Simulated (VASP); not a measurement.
Write the native input for VASP 6.6.1 that does the following.

| Property | Result |
| --- | --- |
| Task | single point |
| Functional | PBE |
| Potentials or basis | VASP PAW PBE potentials, release 64 (Ga_d, Ge_d) |
| Cutoff | 500 eV |
| k mesh | 5 × 5 × 5 |
| Occupations | fermi-dirac, width 0.1 eV |
| Spin | no spin polarisation |
| Dipole correction | no |
| Further INCAR settings | ALGO = Normal; EDIFF = 1e-06; NBANDS = 36 |

The structure of GaGe3 lies in POSCAR:

```
GaGe3
1.0
    4.2784660000      0.0000000000      0.0000000000
    0.0000000000      4.2784660000      0.0000000000
    0.0000000000      0.0000000000      4.2784660000
Ga Ge
1 3
Direct
    0.0000000000      0.0000000000      0.0000000000
    0.0000000000      0.5000000000      0.5000000000
    0.5000000000      0.0000000000      0.5000000000
    0.5000000000      0.5000000000      0.0000000000
```

The input as run:

INCAR

```
SYSTEM = GaGe3
PREC = Accurate
ENCUT = 500
EDIFF = 1E-6
ISMEAR = -1
SIGMA = 0.1
LREAL = .FALSE.
LASPH = .TRUE.
NELM = 120
ALGO = Normal
ISIF = 2
LWAVE = .FALSE.
LCHARG = .FALSE.
GGA = PE
NBANDS = 36
GGA_COMPAT = .FALSE.
```

KPOINTS

```
regular mesh
0
G
  5 5 5
  0 0 0
```

Potentials or basis: VASP PAW PBE potentials, release 64 (Ga_d, Ge_d).

Run with:

```sh
$ cat potpaw_PBE.64/Ga_d/POTCAR potpaw_PBE.64/Ge_d/POTCAR > POTCAR
$ mpirun -np 1 vasp_std > vasp.out
```

It gave:

```yaml
Pressure: -0.3 GPa
Band_gap_on_the_k_mesh: zero (an odd number of electrons rules out a gap without spin polarisation)
```

Caveat: an odd number of electrons without spin polarisation forces a metal; a magnetic or distorted state may lie lower.

Run time: 17 s on 1 thread of Intel Xeon 8481C, with other jobs on the host, peak memory 0.18 GiB.
